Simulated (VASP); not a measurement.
# Na3LaO3 (Pm-3m) in VASP: notebook, part 2 of 2

VASP 6.6.1. The steps go on from the part before.

## 3. Single point, PBE

This run uses another cell than the first one, of 16.75 Å³/atom.

File INCAR:

```
SYSTEM = Na3LaO3
ALGO = Normal
EDIFF = 1E-6
ENCUT = 600
GGA = PE
GGA_COMPAT = .FALSE.
ISIF = 2
ISMEAR = 0
LASPH = .TRUE.
LCHARG = .FALSE.
LMAXMIX = 6
LREAL = .FALSE.
LWAVE = .FALSE.
NBANDS = 34
NELM = 200
PREC = Accurate
SIGMA = 0.1
```

File KPOINTS:

```
k-points
0
G
  4 4 4
  0 0 0
```

File POSCAR:

```
Na3LaO3
1.0
    4.8940145290      0.0000000000      0.0000000000
    0.0000000000      4.8940145290      0.0000000000
    0.0000000000      0.0000000000      4.8940145290
Na La O
3 1 3
Direct
    0.0000000000      0.5000000000      0.0000000000
    0.0000000000      0.0000000000      0.5000000000
    0.5000000000      0.0000000000      0.0000000000
    0.5000000000      0.5000000000      0.5000000000
    0.5000000000      0.0000000000      0.5000000000
    0.5000000000      0.5000000000      0.0000000000
    0.0000000000      0.5000000000      0.5000000000
```

Potentials or basis: VASP PAW PBE potentials, release 64 (Na_pv, La, O).

Command:

```
$ cat potpaw_PBE.64/Na_pv/POTCAR potpaw_PBE.64/La/POTCAR potpaw_PBE.64/O/POTCAR > POTCAR
$ mpirun -np 1 vasp_std > vasp.out
```

OUTCAR:

```text
SYSTEM = Na3LaO3
   EDIFF = 1E-6
   ENCUT = 600
   GGA = PE
   ISIF = 2
   ISMEAR = 0
   LASPH = .TRUE.
   LREAL = .FALSE.
   NELM = 200
   PREC = Accurate

 ion  position               nearest neighbor table
   1  0.000  0.500  0.000-
   2  0.000  0.000  0.500-
   3  0.500  0.000  0.000-
   4  0.500  0.500  0.500-   5 2.45   6 2.45   7 2.45   6 2.45   5 2.45   7 2.45
   5  0.500  0.000  0.500-   4 2.45   4 2.45
   6  0.500  0.500  0.000-   4 2.45   4 2.45
   7  0.000  0.500  0.500-   4 2.45   4 2.45

  LATTYP: Found a simple cubic cell.
 ALAT       =     4.8940145290

  Lattice vectors:

 A1 = (   4.8940145290,   0.0000000000,   0.0000000000)
 A2 = (   0.0000000000,   4.8940145290,   0.0000000000)
 A3 = (   0.0000000000,   0.0000000000,   4.8940145290)

Analysis of symmetry for initial positions (statically):
=====================================================================
 Subroutine PRICEL returns:
 Original cell was already a primitive cell.

 Routine SETGRP: Setting up the symmetry group for a
 simple cubic supercell.

 Subroutine GETGRP returns: Found 48 space group operations
 (whereof 48 operations were pure point group operations)
 out of a pool of 48 trial point group operations.

The static configuration has the point symmetry O_h .

Analysis of symmetry for dynamics (positions and initial velocities):
=====================================================================
 Subroutine PRICEL returns:
 Original cell was already a primitive cell.

 Routine SETGRP: Setting up the symmetry group for a
 simple cubic supercell.

 Subroutine GETGRP returns: Found 48 space group operations
 (whereof 48 operations were pure point group operations)
 out of a pool of 48 trial point group operations.

The dynamic configuration has the point symmetry O_h .

 Subroutine INISYM returns: Found 48 space group operations
 (whereof 48 operations are pure point group operations),
 and found     1 'primitive' translations

----------------------------------------------------------------------------------------

                                     Primitive cell

  volume of cell :     117.2184

  direct lattice vectors                    reciprocal lattice vectors
     4.894014529  0.000000000  0.000000000     0.204331228  0.000000000  0.000000000
     0.000000000  4.894014529  0.000000000     0.000000000  0.204331228  0.000000000
     0.000000000  0.000000000  4.894014529     0.000000000  0.000000000  0.204331228

  length of vectors
     4.894014529  4.894014529  4.894014529     0.204331228  0.204331228  0.204331228

  position of ions in fractional coordinates (direct lattice)
     0.000000000  0.500000000  0.000000000
     0.000000000  0.000000000  0.500000000
     0.500000000  0.000000000  0.000000000
     0.500000000  0.500000000  0.500000000
     0.500000000  0.000000000  0.500000000
     0.500000000  0.500000000  0.000000000
     0.000000000  0.500000000  0.500000000

  ion indices of the primitive-cell ions
   primitive index   ion index
                 1           1
                 2           2
                 3           3
                 4           4
                 5           5
                 6           6
                 7           7

[... 31 lines left out ...]
  0.250000  0.250000  0.000000     12.000000
  0.500000  0.250000  0.000000     12.000000
  0.500000  0.500000  0.000000      3.000000
  0.250000  0.250000  0.250000      8.000000
  0.500000  0.250000  0.250000     12.000000
  0.500000  0.500000  0.250000      6.000000
  0.500000  0.500000  0.500000      1.000000
   k-points           NKPTS =     10   k-points in BZ     NKDIM =     10   number of bands    NBANDS=     34
   number of dos      NEDOS =    301   number of ions     NIONS =      7
   total plane-waves  NPLWV =  64000
   dimension x,y,z NGX =    40 NGY =   40 NGZ =   40
   dimension x,y,z NGXF=    80 NGYF=   80 NGZF=   80
   ions per type =               3   1   3
   NGX,Y,Z   is equivalent  to a cutoff of  13.59, 13.59, 13.59 a.u.
   NGXF,Y,Z  is equivalent  to a cutoff of  27.18, 27.18, 27.18 a.u.
 SYSTEM =  Na3LaO3
   PREC   = accura    normal or accurate (medium, high low for compatibility)
   ISTART =      0    job   : 0-new  1-cont  2-samecut
   ICHARG =      2    charge: 1-file 2-atom 10-const
   ISPIN  =      1    spin polarized calculation?
   LNONCOLLINEAR =      F non collinear calculations
   LSORBIT =      F    spin-orbit coupling
   LASPH  =      T    aspherical Exc in radial PAW
   ENCUT  =  600.0 eV  44.10 Ry    6.64 a.u.   9.77  9.77  9.77*2*pi/ulx,y,z
   NELM   =    200;   NELMIN=  2; NELMDL= -5     # of ELM steps
   EDIFF  = 0.1E-05   stopping-criterion for ELM
   LREAL  =      F    real-space projection
   EDIFFG = 0.1E-04   stopping-criterion for IOM
   NSW    =      0    number of steps for IOM
   IBRION =     -1    ionic relax: 0-MD 1-quasi-New 2-CG
   NFREE  =      0    steps in history (QN), initial steepest desc. (CG)
   ISIF   =      2    stress and relaxation
   ISYM   =      2    0-nonsym 1-usesym 2-fastsym
   POTIM  = 0.5000    time-step for ionic-motion
   TEBEG  =    0.0;   TEEND  =   0.0 temperature during run
   PSTRESS=    0.0 pullay stress
   NELECT =      50.0000    total number of electrons
   NUPDOWN=      -1.0000    fix difference up-down
   EMIN   =  10.00;   EMAX   =-10.00  energy-range for DOS
   EFERMI =   0.00;   METHOD = LEGACY
   ISMEAR =     0;   SIGMA  =   0.10  broadening in eV -4-tet -1-fermi 0-gaus
   EFERMI_NEDOS =   21; number of points for ismear=-14 and -15
   IALGO  =     38    algorithm
   IMIX   =      4    mixing-type and parameters
     AMIX     =   0.40;   BMIX     =  1.00
     AMIX_MAG =   1.60;   BMIX_MAG =  1.00
  volume/ion in A,a.u.               =      16.75       113.00
  Fermi-wavevector in a.u.,A,eV,Ry     =   1.232347  2.328798 20.662874  1.518678
  Thomas-Fermi vector in A             =   2.367120
   LORBIT       =      0    0 simple, 1 ext, 2 COOP (PROOUT), +10 PAW based schemes
   GGA     = PE    functional components
   LHFCALC =     F    Hartree Fock is set to
   AEXX    =    0.0000 exact exchange contribution
   IVDW    =     0    specifies the selected vdW correction
   LEPSILON=     F    determine dielectric tensor
   LRPA    =     F    only Hartree local field effects (RPA)
 non-spin polarized calculation
 Gauss-broadening in eV      SIGMA  =   0.10
  energy-cutoff  :      600.00
  volume of cell :      117.22
 maximum number of plane-waves:      3948
 NGX is ok and might be reduce to    40

 number of electron      50.0000021 magnetization

 Free energy of the ion-electron system (eV)
  ---------------------------------------------------
  ext. energy  EPLUGINS =         0.00000000
  ---------------------------------------------------
  free energy    TOTEN  =       -38.03460518 eV

  energy without entropy =      -38.03460518  energy(sigma->0) =      -38.03460518

 E-fermi :   3.1172     XC(G=0):  -8.9030

 val. band max:        2.5488502285   @ k =   0.0000   0.0000   0.0000
 cond. band min:       3.5636683809   @ k =   0.0000   0.0000   0.0000
 fundamental gap:      1.0148181524
 Fermi energy:         3.1171828226

 k-point     1 :       0.0000    0.0000    0.0000
  band No.  band energies     occupation
      1     -26.9698      2.00000
      2     -20.2520      2.00000
      3     -20.2520      2.00000
      4     -20.2520      2.00000
      5     -20.0391      2.00000
      6     -20.0391      2.00000
[... 359 lines left out ...]
     33       8.1323      0.00000
     34       8.9523      0.00000

------------------------ aborting loop because EDIFF is reached ----------------------------------------

  FORCE on cell =-STRESS in cart. coord.  units (eV):
  Direction    XX          YY          ZZ          XY          YZ          ZX
  --------------------------------------------------------------------------------------
  -------------------------------------------------------------------------------------
  Total       -0.0027591     -0.0027591     -0.0027591     -0.0000000      0.0000000     -0.0000000
  in kB       -0.0377120     -0.0377120     -0.0377120     -0.0000000      0.0000000     -0.0000000
  external PRESSURE =      -0.0377120 kB  Pullay stress =       0.0000000 kB

 VOLUME and BASIS-vectors are now :
 -----------------------------------------------------------------------------
  energy-cutoff  :      600.00
  volume of cell :      117.22
      direct lattice vectors                 reciprocal lattice vectors
     4.894014529  0.000000000  0.000000000     0.204331228  0.000000000  0.000000000
     0.000000000  4.894014529  0.000000000     0.000000000  0.204331228  0.000000000
     0.000000000  0.000000000  4.894014529     0.000000000  0.000000000  0.204331228

 POSITION                                       TOTAL-FORCE (eV/Angst)
 -----------------------------------------------------------------------------------
      0.00000      2.44701      0.00000         0.000000      0.000000      0.000000
      0.00000      0.00000      2.44701         0.000000      0.000000      0.000000
      2.44701      0.00000      0.00000         0.000000      0.000000      0.000000
      2.44701      2.44701      2.44701         0.000000      0.000000      0.000000
      2.44701      0.00000      2.44701         0.000000      0.000000      0.000000
      2.44701      2.44701      0.00000         0.000000      0.000000      0.000000
      0.00000      2.44701      2.44701         0.000000      0.000000      0.000000
 -----------------------------------------------------------------------------------
    total drift:                                0.000000      0.000000     -0.000000

  FREE ENERGIE OF THE ION-ELECTRON SYSTEM (eV)
  ---------------------------------------------------
  free  energy   TOTEN  =       -38.0346051783 eV

  energy  without entropy=      -38.0346051783  energy(sigma->0) =      -38.03460518
```

Run time: 57 s. Hardware: 1 thread of Intel Xeon 8481C, shared host; peak memory 0.27 GiB.

Results:

```yaml
Free_energy: -38.0346 eV
Pressure: 0.0 GPa
Band_gap_on_the_k_mesh: 1.01 eV
```

Levels at points of the mesh, in eV from the valence-band top:
```tsv
k point	band 23	band 24	band 25	band 26	band 27	band 28
(0.00, 0.00, 0.00)	0.00	0.00	0.00	1.01	4.67	4.67
(0.50, 0.00, 0.00)	-1.07	0.00	0.00	2.80	4.28	4.91
(0.50, 0.50, 0.00)	-1.39	-0.50	0.00	3.17	5.11	5.27
(0.50, 0.50, 0.50)	-0.51	-0.51	-0.51	2.44	5.44	5.44
```

Caveat: spin-orbit coupling is left out, which moves the levels of the heavy elements.

## 4. Single point, PBE

This run uses another cell than the first one, of 18.24 Å³/atom.

File INCAR:

```
SYSTEM = Na3LaO3
PREC = Accurate
ENCUT = 600
EDIFF = 1E-6
ISMEAR = 0
SIGMA = 0.15
LREAL = .FALSE.
LASPH = .TRUE.
NELM = 200
ALGO = Normal
ISIF = 2
LWAVE = .FALSE.
LCHARG = .FALSE.
GGA = PE
NBANDS = 34
GGA_COMPAT = .FALSE.
LMAXMIX = 6
```

File KPOINTS:

```
Automatic mesh
0
G
  3 3 3
  0 0 0
```

File POSCAR:

```
Na3LaO3
1.0
    5.0354301261      0.0000000000      0.0000000000
    0.0000000000      5.0354301261      0.0000000000
    0.0000000000      0.0000000000      5.0354301261
Na La O
3 1 3
Direct
    0.5000000000      0.0000000000      0.0000000000
    0.0000000000      0.5000000000      0.0000000000
    0.0000000000      0.0000000000      0.5000000000
    0.0000000000      0.0000000000      0.0000000000
    0.0000000000      0.5000000000      0.5000000000
    0.5000000000      0.0000000000      0.5000000000
    0.5000000000      0.5000000000      0.0000000000
```

Command:

```
$ cat potpaw_PBE.64/Na_pv/POTCAR potpaw_PBE.64/La/POTCAR potpaw_PBE.64/O/POTCAR > POTCAR
$ mpirun -np 1 vasp_std > vasp.out
```

Wall time 2.7 min (1 thread of Intel Xeon 8481C, shared host); peak memory 0.26 GiB.

The run converged. Its results:

* Free energy: -19.6777 eV
* Pressure: 0.6 GPa
* Band gap on the k mesh: zero (bands 25 and 26 overlap by 0.01 eV)

Levels at points of the mesh, in eV from the Fermi level:
| k point | band 21 | band 22 | band 23 | band 24 | band 25 | band 26 | band 27 | band 28 | band 29 | band 30 |
| --- | --- | --- | --- | --- | --- | --- | --- | --- | --- | --- |
| (0.00, 0.00, 0.00) | -1.38 | -1.38 | -0.22 | -0.22 | -0.22 | -0.12 | -0.12 | 0.15 | 0.15 | 0.37 |

Caveat: the k points lie up to 0.42 Å⁻¹ apart; semilocal functionals underestimate gaps, and a narrow one can read as zero; spin-orbit coupling is left out, which moves the levels of the heavy elements.

## 5. Overview

| cell | k mesh | smearing | gap on the mesh (eV) | pressure (GPa) |
| --- | --- | --- | --- | --- |
| a = 5.026 Å, 7 atoms, atomic positions A | 3 × 3 × 3 | gaussian 0.15 eV | none | 0.9 |
| a = 4.894 Å, 7 atoms, atomic positions B | 4 × 4 × 4 | gaussian 0.1 eV | 1.01 | 0.0 |
| a = 5.035 Å, 7 atoms, atomic positions A | 3 × 3 × 3 | gaussian 0.15 eV | none | 0.6 |

Alike in all rows: task single point; level PBE; potentials or basis VASP PAW PBE potentials, release 64 (Na_pv, La, O); no spin polarisation; cutoff (eV) 600.

Caveats: some runs use coarse meshes; spin-orbit coupling is left out, which moves the levels of the heavy elements; semilocal functionals underestimate gaps, and a narrow one can read as zero (at least some runs).

Total energies depend on the potentials used, so only differences within one code and one set of settings carry meaning.

The gap in the log of VASP goes by the Fermi energy; the results here count the filled bands.